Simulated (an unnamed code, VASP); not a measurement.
Two plane-wave programs on Zr2HS4

INCAR

```
SYSTEM = Zr2HS4
PREC     = Accurate       ! precision mode
ENCUT    = 400            ! plane-wave cutoff, eV
EDIFF    = 1E-6           ! SCF threshold, eV
ISMEAR   = 0              ! smearing method
SIGMA    = 0.05           ! smearing width, eV
LREAL    = .False.        ! projectors in reciprocal space
LASPH    = .True.         ! aspherical terms in the spheres
NELM     = 120            ! most SCF steps
ALGO     = Normal         ! electronic algorithm
ISIF     = 2              ! what is computed and relaxed
LWAVE    = .False.        ! write WAVECAR
LCHARG   = .False.        ! write CHGCAR
LDIPOL   = .True.       
IDIPOL   = 3            
DIPOL    = 0.5 0.5 0.274
GGA      = PE             ! functional
IVDW     = 12             ! dispersion correction
NBANDS   = 62             ! bands
GGA_COMPAT= .False.      
NELMDL   = -8
```

Contents of KPOINTS:

```
regular mesh
0
Gamma
  6 6 1
  0 0 0
```

Contents of POSCAR:

```
Zr2HS4
1.0
    7.2976778227      0.0000000000      0.0000000000
   -3.6488389114      6.3199743831      0.0000000000
    0.0000000000      0.0000000000     20.9171506047
S Zr H
8 4 2
Direct
    0.3333333333      0.1666666667      0.1912306354
    0.3333333333      0.6666666667      0.1912306354
    0.8333333333      0.1666666667      0.1912306354
    0.8333333333      0.6666666667      0.1912306354
    0.1666666667      0.3333333333      0.3306927762
    0.1666666667      0.8333333333      0.3306927762
    0.6666666667      0.3333333333      0.3306927762
    0.6666666667      0.8333333333      0.3306927762
    0.0000000000      0.0000000000      0.2609617058
    0.0000000000      0.5000000000      0.2609617058
    0.5000000000      0.0000000000      0.2609617058
    0.5000000000      0.5000000000      0.2609617058
    0.3076212038      0.6923787962      0.3522062227
    0.3590454629      0.6409545371      0.3522062227
```

Input for the unnamed code:

```yaml
crystal:
  lattice:
    - [7.2976778227, 0.0, 0.0]
    - [-3.6488389114, 6.3199743831, 0.0]
    - [0.0, 0.0, 20.9171506047]
  atoms:
    - { symbol: S, position: [0.3333333333, 0.1666666667, 0.1912306354] }
    - { symbol: S, position: [0.3333333333, 0.6666666667, 0.1912306354] }
    - { symbol: S, position: [0.8333333333, 0.1666666667, 0.1912306354] }
    - { symbol: S, position: [0.8333333333, 0.6666666667, 0.1912306354] }
    - { symbol: Zr, position: [0.0, 0.0, 0.2609617058] }
    - { symbol: Zr, position: [0.0, 0.5, 0.2609617058] }
    - { symbol: Zr, position: [0.5, 0.0, 0.2609617058] }
    - { symbol: Zr, position: [0.5, 0.5, 0.2609617058] }
    - { symbol: S, position: [0.1666666667, 0.3333333333, 0.3306927762] }
    - { symbol: S, position: [0.1666666667, 0.8333333333, 0.3306927762] }
    - { symbol: S, position: [0.6666666667, 0.3333333333, 0.3306927762] }
    - { symbol: S, position: [0.6666666667, 0.8333333333, 0.3306927762] }
    - { symbol: H, position: [0.3076212038, 0.6923787962, 0.3522062227] }
    - { symbol: H, position: [0.3590454629, 0.6409545371, 0.3522062227] }
basis:
  ecutwfc: 420
kpoints:
  mp_grid: { grid: [6, 6, 1] }
hamiltonian:
  xc: pbe
  pseudopotentials: { kind: paw, paw: { folder: soft_1 } }
  dispersion: d3bj
scf:
  occupations: { method: gaussian, width: 0.05 }
output:
  forces: true
  eigenvalues: true
efield:
  axis: 3
  dipole_correction: true
  ramp_width: 0.04
```

Alike in both runs: task single point; functional PBE; dispersion D3(BJ); k mesh 6 × 6 × 1; occupations gaussian, width 0.05 eV; no spin polarisation.

|  | VASP | unnamed code |
| --- | --- | --- |
| version | VASP 6.6.1 | unnamed code |
| potentials or method | VASP PAW PBE potentials, release 64 (S, Zr_sv, H) | scalar-relativistic, plane waves, PAW |
| plane-wave cutoff (eV) | 400 | 420 |
| valence electrons in the cell | 98 | 98 |

The unnamed code gave:

```
gap on the k mesh at the Fermi level (eV) : 0.82
least direct gap on the mesh (eV)         : 0.89
rms of the force components (eV/Å)        : 1.058
```

Q: What did VASP give for the same quantities?

A: gap on the k mesh at the Fermi level (eV): 0.82; least direct gap on the mesh (eV): 0.89; rms of the force components (eV/Å): 1.066.

Cost of the runs:

|  | unnamed code | VASP |
| --- | --- | --- |
| wall time | 59 s | not given |
| run on | 2 threads | 1 core |
| processor | Arm Neoverse V1 | Intel Xeon Platinum 8559C (Emerald Rapids) |
| launch command | `dft run input.yaml --threads 2 --pin off --max-ram 6144MiB --backend cpu --events-out ev --progress --plain --runs-dir out` | `mpirun -np 1 vasp_std > vasp.out` |

Each time is that of a single run on a host shared with other jobs, which can slow it. A time includes anything else that the run computed. The unnamed code was a development build.
